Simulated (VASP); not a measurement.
Here is a VASP 6.6.1 calculation.

Contents of INCAR:

```
  PREC = Accurate
  ENCUT = 500
  EDIFF = 1E-6
  ISMEAR = -1
  SIGMA = 0.05
  LREAL = False
  LASPH = True
  NELM = 120
  ALGO = Normal
  ISIF = 2
  LWAVE = False
  LCHARG = False
  GGA = PE
  NBANDS = 10
  GGA_COMPAT = False
```

The input KPOINTS:

```
Automatic mesh
0
Gamma
  19 19 19
```

POSCAR

```
Ir
1.0
    0.0000000000      1.9357497200      1.9357497200
    1.9357497200      0.0000000000      1.9357497200
    1.9357497200      1.9357497200      0.0000000000
Ir
1
Direct
    0.0000000000      0.0000000000      0.0000000000
```

Potentials or basis: VASP PAW PBE potentials, release 64 (Ir).

Command:

```console
$ cat potpaw_PBE.64/Ir/POTCAR > POTCAR
$ mpirun -np 1 vasp_std > vasp.out
```

Task: What does it give for the pressure?

Result: 0.4 GPa.

Task: What does it give for the band gap on the k mesh?

Result: Zero (an odd number of electrons rules out a gap without spin polarisation).

Caveat: spin-orbit coupling is left out, which moves the levels of the heavy elements.

The PBE single point behind this took 25 s on one MPI rank of Intel Xeon (Emerald Rapids). The host was shared with other jobs, which can slow a run.
